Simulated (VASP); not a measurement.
# MnHg (Pm-3m) in VASP: notebook, part 2 of 2

VASP 6.6.1. Earlier steps stand in the parts before.

### Step 3. Single point, PBE (16.39 Å³/atom)

This run uses another cell than the first one, of 16.39 Å³/atom.

The input, INCAR:

```
PREC = Accurate ; ENCUT = 520
EDIFF = 1E-7 ; ISMEAR = -1
SIGMA = 0.1 ; LREAL = F
LASPH = T ; NELM = 100
ALGO = Normal ; ISIF = 2
LWAVE = F ; LCHARG = T
GGA = PE ; LELF = T
LVHAR = T ; NBANDS = 20
```

The input, KPOINTS:

```
Automatic mesh
0
Gamma
  10 10 10
```

The input, POSCAR:

```
MnHg
1.0
    3.2005973100      0.0000000000      0.0000000000
    0.0000000000      3.2005973100      0.0000000000
    0.0000000000      0.0000000000      3.2005973100
Mn Hg
1 1
Direct
    0.5000000000      0.5000000000      0.5000000000
    0.0000000000      0.0000000000      0.0000000000
```

Potentials or basis: VASP PAW PBE potentials, release 64 (Mn_pv, Hg).

The run is started by

```sh
$ cat potpaw_PBE.64/Mn_pv/POTCAR potpaw_PBE.64/Hg/POTCAR > POTCAR
$ mpirun -np 1 vasp_std > vasp.out
```

OUTCAR:

```text
PREC = Accurate
   ENCUT = 520
   EDIFF = 1E-7
   ISMEAR = -1
   LREAL = F
   LASPH = T
   NELM = 100
   ISIF = 2
   GGA = PE

 ion  position               nearest neighbor table
   1  0.500  0.500  0.500-   2 2.77   2 2.77   2 2.77   2 2.77   2 2.77   2 2.77   2 2.77   2 2.77

   2  0.000  0.000  0.000-   1 2.77   1 2.77   1 2.77   1 2.77   1 2.77   1 2.77   1 2.77   1 2.77

  LATTYP: Found a simple cubic cell.
 ALAT       =     3.2005973100

  Lattice vectors:

 A1 = (   3.2005973100,   0.0000000000,   0.0000000000)
 A2 = (   0.0000000000,   3.2005973100,   0.0000000000)
 A3 = (   0.0000000000,   0.0000000000,   3.2005973100)

Analysis of symmetry for initial positions (statically):
=====================================================================
 Subroutine PRICEL returns:
 Original cell was already a primitive cell.

 Routine SETGRP: Setting up the symmetry group for a
 simple cubic supercell.

 Subroutine GETGRP returns: Found 48 space group operations
 (whereof 48 operations were pure point group operations)
 out of a pool of 48 trial point group operations.

[... 157 lines left out ...]
  ---------------------------------------------------
  free energy    TOTEN  =        -7.33899064 eV

  energy without entropy =       -7.18857780  energy(sigma->0) =       -7.26378422

 E-fermi :   5.7884     XC(G=0): -12.3139

 val. band max:        5.7821566394   @ k =   0.5000   0.2000   0.1000
 cond. band min:       5.7939320305   @ k =   0.3000   0.2000   0.2000
 fundamental gap:      0.0117753911
 Fermi energy:         5.7883951787

 k-point     1 :       0.0000    0.0000    0.0000
  band No.  band energies     occupation
      1     -41.8557      2.00000
      2     -41.8557      2.00000
      3     -41.8557      2.00000
      4      -3.8059      2.00000
      5      -2.4301      2.00000
      6      -2.4301      2.00000
[... 541 lines left out ...]
     19      19.6797      0.00000
     20      20.2351      0.00000

 [... further k-points ...]

------------------------ aborting loop because EDIFF is reached ----------------------------------------

  FORCE on cell =-STRESS in cart. coord.  units (eV):
  Direction    XX          YY          ZZ          XY          YZ          ZX
  --------------------------------------------------------------------------------------
  -------------------------------------------------------------------------------------
  Total       -0.9942763     -0.9942763     -0.9942763      0.0000000      0.0000000     -0.0000000
  in kB      -48.5875012    -48.5875012    -48.5875012      0.0000000      0.0000000     -0.0000000
  external PRESSURE =     -48.5875012 kB  Pullay stress =       0.0000000 kB

 VOLUME and BASIS-vectors are now :
 -----------------------------------------------------------------------------
  energy-cutoff  :      520.00
  volume of cell :       32.79
      direct lattice vectors                 reciprocal lattice vectors
     3.200597310  0.000000000  0.000000000     0.312441680  0.000000000  0.000000000
     0.000000000  3.200597310  0.000000000     0.000000000  0.312441680  0.000000000
     0.000000000  0.000000000  3.200597310     0.000000000  0.000000000  0.312441680

 POSITION                                       TOTAL-FORCE (eV/Angst)
 -----------------------------------------------------------------------------------
      1.60030      1.60030      1.60030         0.000000      0.000000      0.000000
      0.00000      0.00000      0.00000         0.000000      0.000000      0.000000
 -----------------------------------------------------------------------------------
    total drift:                                0.000000      0.000000     -0.000000

  FREE ENERGIE OF THE ION-ELECTRON SYSTEM (eV)
  ---------------------------------------------------
  free  energy   TOTEN  =        -7.3389906444 eV

  energy  without entropy=       -7.1885777953  energy(sigma->0) =       -7.26378422
```

stdout:

```text
POSCAR found type information on POSCAR MnHg
 POSCAR found :  2 types and       2 ions
 scaLAPACK will be used
 LDA part: xc-table for (Slater+PW92), standard interpolation
 POSCAR, INCAR and KPOINTS ok, starting setup
 FFT: planning ... GRIDC
 FFT: planning ... GRID_SOFT
 FFT: planning ... GRID
 WAVECAR not read
 entering main loop
```

Wall time 34 s (1 thread of Intel Xeon 8259CL, shared host); peak memory 0.16 GiB.

What came out:

```
Free energy            : -7.3390 eV
Pressure               : -4.9 GPa
Band gap on the k mesh : zero (an odd number of electrons rules out a gap without spin polarisation)
```

Levels at points of the mesh, in eV from the Fermi level:
| k point | band 9 | band 10 | band 11 | band 12 | band 13 | band 14 | band 15 | band 16 |
| --- | --- | --- | --- | --- | --- | --- | --- | --- |
| (0.00, 0.00, 0.00) | -6.78 | -0.78 | -0.78 | 0.34 | 0.34 | 0.34 | 6.16 | 6.16 |
| (0.50, 0.00, 0.00) | -4.53 | -4.44 | -1.25 | -0.65 | -0.65 | 0.09 | 0.88 | 11.89 |
| (0.50, 0.50, 0.00) | -3.34 | -1.04 | -1.04 | -0.49 | 0.27 | 0.27 | 0.55 | 2.86 |
| (0.50, 0.50, 0.50) | -2.22 | -2.22 | -2.22 | 0.58 | 0.58 | 1.55 | 5.81 | 5.81 |

Caveat: the cell stands under tension; spin-orbit coupling is left out, which moves the levels of the heavy elements; the run has no spin polarisation.
